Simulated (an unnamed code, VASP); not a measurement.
## GeIrPt6: VASP beside the unnamed code

```
Ge Ir Pt
1.0
     0.00034    3.95164    3.95368
     3.95818   -0.00572    3.95972
     3.95619    3.95574   -0.00366
Ge Ir Pt
1 1 6
Cartesian
  3.9560 -0.0061 3.9542
  3.9581 3.9514 3.9560
  3.9567 5.8832 1.9285
  5.9647 3.9524 1.9796
  5.9718 1.9972 3.9589
  5.9111 5.9302 3.9538
  3.9573 1.9972 1.9937
  1.9388 3.9536 2.0032
```

Change from the starting cell: cell x1, atoms moved at random (sigma 0.1 Å) and cell strained at random (1.5 %), then relaxed without symmetry.

Alike in both runs: functional PBE; k mesh 6 × 6 × 6; occupations gaussian, width 0.2 eV; no spin polarisation.

The unnamed code relaxed the structure, and its values are those at the end. VASP's run is a single point on that final structure, the one shown.

|  | VASP | unnamed code |
| --- | --- | --- |
| version | VASP 6.6.1 | unnamed code |
| potentials or method | VASP PAW PBE potentials, release 64 (Ge_d, Ir, Pt) | scalar-relativistic, plane waves, PAW |
| plane-wave cutoff (eV) | 520 | 420 |
| valence electrons in the cell | 83 | 139 |

The unnamed code gave:

| Property | Result |
| --- | --- |
| gap on the k mesh at the Fermi level (eV) | none |
| pressure (GPa) | 0.0 |

Question: Which values does VASP return?

Answer: gap on the k mesh at the Fermi level (eV): none; pressure (GPa): -0.2.

A gap of «none» marks a metal or a gap that the smearing closes. VASP's potentials hold 83 valence electrons a cell and the unnamed code's 139, so a difference there can come from the potentials and not from the codes.

Neither program's run includes spin-orbit coupling.

Time and hardware:

|  | VASP | unnamed code |
| --- | --- | --- |
| wall time | not given | 12 min |
| run on | 1 core | 1 thread |
| processor | Intel Xeon Platinum 8488C (Sapphire Rapids) | Arm Neoverse V1 |
| launch command | `mpirun -np 1 vasp_std > vasp.out` | `dft run input.yaml --threads 1 --pin off --max-ram 2560MiB --backend cpu --events-out ev --progress --plain --runs-dir out` |

Each run was timed once on a shared host, so it is rough. The unnamed code's time covers its whole relaxation, of 5 steps. The unnamed code was a development build. These times show the scale of the cost.
